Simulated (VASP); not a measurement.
# AgCl in VASP: single point with PBE

Aim: the single point of AgCl with PBE.

Everything below comes from runs of VASP 6.6.1. Logs are shortened: lines on timing, memory, paths and dates and some standing lists are left out, and cuts for length are marked.

## (1) The cell of the first run

The cell holds a disordered packing, 10 atoms: a = 6.529 Å, b = 6.926 Å, c = 6.960 Å, α = 104.69°, β = 71.11°, γ = 107.81°.

## (2) Single point, PBE

Contents of INCAR:

```
PREC = Accurate
ENCUT = 520
EDIFF = 1E-6
ISMEAR = 0
SIGMA = 0.1
LREAL = False
LASPH = True
NELM = 100
ALGO = Normal
ISIF = 2
LWAVE = False
LCHARG = False
GGA = PE
NBANDS = 56
ISYM = 0
```

Contents of KPOINTS:

```
Automatic mesh
0
Gamma
  2 2 2
  0.5 0.5 0.5
```

Contents of POSCAR:

```
AgCl
1.0
    6.3813412898     -0.9573297223      0.9932135885
   -1.0234560134      6.8044443253     -0.7881165766
    1.1179330001     -0.8390114993      6.8182797867
Ag Cl
5 5
Direct
    1.0100084842      0.2785039673      0.7266206750
    0.3101558546      0.9584761870      0.6764213778
    0.7057271074     -0.2794930298      0.5483115940
   -0.1040898069      0.3056409959      0.2166387084
    0.3795911229      0.2675726750      1.0686473175
    0.0733092129      0.6233831838      0.5940542087
    0.4365279433      0.3386363366      0.7013790779
    0.7129048588      0.5434413915      0.1807291278
    1.0456740901      1.0726671203      0.3040809549
    0.6728626987      0.9982131444      0.8594463347
```

Potentials or basis: VASP PAW PBE potentials, release 64 (Ag, Cl).

The run is started by

```bash
cat potpaw_PBE.64/Ag/POTCAR potpaw_PBE.64/Cl/POTCAR > POTCAR
mpirun -np 1 vasp_std > vasp.out
```

OUTCAR:

```text
PREC = Accurate
   ENCUT = 520
   EDIFF = 1E-6
   ISMEAR = 0
   LREAL = False
   LASPH = True
   NELM = 100
   ISIF = 2
   GGA = PE
   ISYM = 0

 ion  position               nearest neighbor table
   1  0.010  0.279  0.727-  10 2.54   7 2.64   6 2.64   9 2.89   4 3.22   2 3.27
   2  0.310  0.958  0.676-   6 2.41   7 2.49  10 2.95   5 3.08   3 3.25   1 3.27
   3  0.706  0.721  0.548-  10 2.50   8 2.53   6 2.81   7 2.93   2 3.25   4 3.48
   4  0.896  0.306  0.217-   9 2.40   8 2.41   5 3.06   1 3.22   3 3.48
   5  0.380  0.268  0.069-   9 2.50   8 2.61   7 2.61  10 2.88   4 3.06   2 3.08
   6  0.073  0.623  0.594-   2 2.41   1 2.64   3 2.81
   7  0.437  0.339  0.701-   2 2.49   5 2.61   1 2.64   3 2.93
   8  0.713  0.543  0.181-   4 2.41   3 2.53   5 2.61
   9  0.046  0.073  0.304-   4 2.40   5 2.50   1 2.89
  10  0.673  0.998  0.859-   3 2.50   1 2.54   5 2.88   2 2.95

IMPORTANT INFORMATION: All symmetrisations will be switched off!
NOSYMM: (Re-)initialisation of all symmetry stuff for point group C_1.

----------------------------------------------------------------------------------------

                                     Primitive cell

  volume of cell :     279.3008

  direct lattice vectors                    reciprocal lattice vectors
     6.381341290 -0.957329722  0.993213588     0.163742332  0.021830040 -0.024161124
    -1.023456013  6.804444325 -0.788116577     0.020386709  0.151805588  0.015337543
     1.117933000 -0.839011499  6.818279787    -0.021495745  0.014367056  0.151956939

  length of vectors
     6.528741846  6.925969429  6.960075699     0.166948680  0.153934384  0.154140815

  position of ions in fractional coordinates (direct lattice)
     0.010008484  0.278503967  0.726620675
     0.310155855  0.958476187  0.676421378
     0.705727107  0.720506970  0.548311594
     0.895910193  0.305640996  0.216638708
     0.379591123  0.267572675  0.068647318
     0.073309213  0.623383184  0.594054209
     0.436527943  0.338636337  0.701379078
     0.712904859  0.543441391  0.180729128
     0.045674090  0.072667120  0.304080955
     0.672862699  0.998213144  0.859446335

  ion indices of the primitive-cell ions
   primitive index   ion index
                 1           1
                 2           2
                 3           3
                 4           4
                 5           5
                 6           6
                 7           7
                 8           8
                 9           9
                10          10

----------------------------------------------------------------------------------------

 KPOINTS: Automatic mesh

Automatic generation of k-mesh.
 Grid dimensions read from file:
 generate k-points for:    2    2    2

 Generating k-lattice:

  Cartesian coordinates                     Fractional coordinates (reciprocal lattice)
     0.081871166  0.010915020 -0.012080562     0.500000000 -0.000000000  0.000000000
     0.010193354  0.075902794  0.007668772    -0.000000000  0.500000000  0.000000000
    -0.010747873  0.007183528  0.075978470     0.000000000  0.000000000  0.500000000

  Length of vectors
     0.083474340  0.076967192  0.077070407

  Shift w.r.t. Gamma in fractional coordinates (k-lattice)
     0.500000000  0.500000000  0.500000000

 Subroutine IBZKPT returns following result:
 ===========================================

 Found      4 irreducible k-points:

 Following reciprocal coordinates:
            Coordinates               Weight
  0.250000  0.250000  0.250000      2.000000
 -0.250000  0.250000  0.250000      2.000000
  0.250000 -0.250000  0.250000      2.000000
 -0.250000 -0.250000  0.250000      2.000000
   k-points           NKPTS =      4   k-points in BZ     NKDIM =      4   number of bands    NBANDS=     56
   number of dos      NEDOS =    301   number of ions     NIONS =     10
   total plane-waves  NPLWV = 145800
   dimension x,y,z NGX =    50 NGY =   54 NGZ =   54
   dimension x,y,z NGXF=   100 NGYF=  108 NGZF=  108
   ions per type =               5   5
   NGX,Y,Z   is equivalent  to a cutoff of  12.73, 12.96, 12.90 a.u.
   NGXF,Y,Z  is equivalent  to a cutoff of  25.46, 25.92, 25.80 a.u.
 SYSTEM =  unknown system
   PREC   = accura    normal or accurate (medium, high low for compatibility)
   ISTART =      0    job   : 0-new  1-cont  2-samecut
   ICHARG =      2    charge: 1-file 2-atom 10-const
   ISPIN  =      1    spin polarized calculation?
   LNONCOLLINEAR =      F non collinear calculations
   LSORBIT =      F    spin-orbit coupling
   LASPH  =      T    aspherical Exc in radial PAW
   ENCUT  =  520.0 eV  38.22 Ry    6.18 a.u.  12.14 12.88 12.94*2*pi/ulx,y,z
   NELM   =    100;   NELMIN=  2; NELMDL= -5     # of ELM steps
   EDIFF  = 0.1E-05   stopping-criterion for ELM
   LREAL  =      F    real-space projection
   EDIFFG = 0.1E-04   stopping-criterion for IOM
   NSW    =      0    number of steps for IOM
   IBRION =     -1    ionic relax: 0-MD 1-quasi-New 2-CG
   NFREE  =      0    steps in history (QN), initial steepest desc. (CG)
   ISIF   =      2    stress and relaxation
   ISYM   =      0    0-nonsym 1-usesym 2-fastsym
   POTIM  = 0.5000    time-step for ionic-motion
   TEBEG  =    0.0;   TEEND  =   0.0 temperature during run
   PSTRESS=    0.0 pullay stress
   NELECT =      90.0000    total number of electrons
   NUPDOWN=      -1.0000    fix difference up-down
   EMIN   =  10.00;   EMAX   =-10.00  energy-range for DOS
   EFERMI =   0.00;   METHOD = LEGACY
   ISMEAR =     0;   SIGMA  =   0.10  broadening in eV -4-tet -1-fermi 0-gaus
   EFERMI_NEDOS =   21; number of points for ismear=-14 and -15
   IALGO  =     38    algorithm
   IMIX   =      4    mixing-type and parameters
     AMIX     =   0.40;   BMIX     =  1.00
     AMIX_MAG =   1.60;   BMIX_MAG =  1.00
  volume/ion in A,a.u.               =      27.93       188.48
  Fermi-wavevector in a.u.,A,eV,Ry     =   1.122359  2.120950 17.139104  1.259689
  Thomas-Fermi vector in A             =   2.259018
   LORBIT       =      0    0 simple, 1 ext, 2 COOP (PROOUT), +10 PAW based schemes
   GGA     = PE    functional components
   LHFCALC =     F    Hartree Fock is set to
   AEXX    =    0.0000 exact exchange contribution
   IVDW    =     0    specifies the selected vdW correction
   LEPSILON=     F    determine dielectric tensor
   LRPA    =     F    only Hartree local field effects (RPA)
 non-spin polarized calculation
 Gauss-broadening in eV      SIGMA  =   0.10
  energy-cutoff  :      520.00
  volume of cell :      279.30
 maximum number of plane-waves:      7526
 NGX is ok and might be reduce to    50

 number of electron      89.9999995 magnetization

 Free energy of the ion-electron system (eV)
  ---------------------------------------------------
  ext. energy  EPLUGINS =         0.00000000
  ---------------------------------------------------
  free energy    TOTEN  =       -26.86884405 eV

  energy without entropy =      -26.86884405  energy(sigma->0) =      -26.86884405

 E-fermi :   1.5811     XC(G=0):  -8.3495

 val. band max:        1.0907593355   @ k =  -0.2500   0.2500   0.2500
 cond. band min:       3.4163630196   @ k =   0.2500  -0.2500   0.2500
 fundamental gap:      2.3256036841
 Fermi energy:         1.5810769289

 k-point     1 :       0.2500    0.2500    0.2500
  band No.  band energies     occupation
      1     -13.3535      2.00000
      2     -13.2744      2.00000
      3     -13.1589      2.00000
      4     -13.0754      2.00000
      5     -12.8352      2.00000
      6      -3.4655      2.00000
[... 48 lines left out ...]
     55       8.6103      0.00000
     56       8.9998      0.00000

 k-point     2 :      -0.2500    0.2500    0.2500
  band No.  band energies     occupation
      1     -13.3647      2.00000
      2     -13.2748      2.00000
      3     -13.1449      2.00000
      4     -13.0843      2.00000
      5     -12.8266      2.00000
      6      -3.5065      2.00000
[... 48 lines left out ...]
     55       8.5446      0.00000
     56       8.7058      0.00000

 k-point     3 :       0.2500   -0.2500    0.2500
  band No.  band energies     occupation
      1     -13.3945      2.00000
      2     -13.2636      2.00000
      3     -13.1386      2.00000
      4     -13.0689      2.00000
      5     -12.8265      2.00000
      6      -3.5456      2.00000
[... 48 lines left out ...]
     55       8.3208      0.00000
     56       8.8372      0.00000

 k-point     4 :      -0.2500   -0.2500    0.2500
  band No.  band energies     occupation
      1     -13.3614      2.00000
      2     -13.2745      2.00000
      3     -13.1518      2.00000
      4     -13.0722      2.00000
      5     -12.8363      2.00000
      6      -3.4611      2.00000
[... 48 lines left out ...]
     55       8.3615      0.00000
     56       8.9680      0.00000

------------------------ aborting loop because EDIFF is reached ----------------------------------------

  FORCE on cell =-STRESS in cart. coord.  units (eV):
  Direction    XX          YY          ZZ          XY          YZ          ZX
  --------------------------------------------------------------------------------------
  -------------------------------------------------------------------------------------
  Total       -0.2010282     -0.2419078     -0.1300280     -0.0947739      0.0104163      0.0814587
  in kB       -1.1531756     -1.3876763     -0.7458907     -0.5436598      0.0597518      0.4672783
  external PRESSURE =      -1.0955809 kB  Pullay stress =       0.0000000 kB

 VOLUME and BASIS-vectors are now :
 -----------------------------------------------------------------------------
  energy-cutoff  :      520.00
  volume of cell :      279.30
      direct lattice vectors                 reciprocal lattice vectors
     6.381341290 -0.957329722  0.993213588     0.163742332  0.021830040 -0.024161124
    -1.023456013  6.804444325 -0.788116577     0.020386709  0.151805588  0.015337543
     1.117933000 -0.839011499  6.818279787    -0.021495745  0.014367056  0.151956939

 POSITION                                       TOTAL-FORCE (eV/Angst)
 -----------------------------------------------------------------------------------
      0.59114      1.27584      4.74475         0.019541      0.008059     -0.001808
      1.75445      5.65745      4.16469        -0.000901     -0.022090     -0.003503
      4.37905      3.76700      3.87164        -0.000789     -0.005053     -0.002996
      5.64649      1.04027      2.12605         0.001817      0.002648      0.004359
      2.22519      1.39969      0.63419        -0.031170     -0.009979      0.016462
      0.49392      3.67318      3.63194         0.011122      0.010812      0.005863
      3.22315      1.29787      4.94888        -0.029852     -0.000845      0.005943
      4.19514      2.86370      1.51203         0.015354     -0.005587      0.016679
      0.55703      0.19561      2.06140         0.013360      0.028225     -0.030315
      4.23294      5.42705      5.74153         0.001519     -0.006189     -0.010682
 -----------------------------------------------------------------------------------
    total drift:                               -0.000350     -0.000575      0.000946

  FREE ENERGIE OF THE ION-ELECTRON SYSTEM (eV)
  ---------------------------------------------------
  free  energy   TOTEN  =       -26.8688440545 eV

  energy  without entropy=      -26.8688440545  energy(sigma->0) =      -26.86884405
```

Run time: 44 s. Hardware: 1 thread of Intel Xeon 6975P-C (Granite Rapids), shared host; peak memory 0.36 GiB.

Results:

- Free energy: -26.8688 eV
- Pressure: -0.1 GPa
- Largest force: 0.044 eV/Å
- Band gap on the k mesh: 2.33 eV (least direct gap 2.42 eV)

Forces in eV/Å, atoms in the order of the input:
```
Ag   0.020  0.008 -0.002
Ag  -0.001 -0.022 -0.004
Ag  -0.001 -0.005 -0.003
Ag   0.002  0.003  0.004
Ag  -0.031 -0.010  0.016
Cl   0.011  0.011  0.006
Cl  -0.030 -0.001  0.006
Cl   0.015 -0.006  0.017
Cl   0.013  0.028 -0.030
Cl   0.002 -0.006 -0.011
```

Levels at points of the mesh, in eV from the valence-band top:
| k point | band 43 | band 44 | band 45 | band 46 | band 47 | band 48 |
| --- | --- | --- | --- | --- | --- | --- |
| (0.25, 0.25, 0.25) | -0.39 | -0.30 | -0.10 | 2.88 | 3.61 | 4.31 |
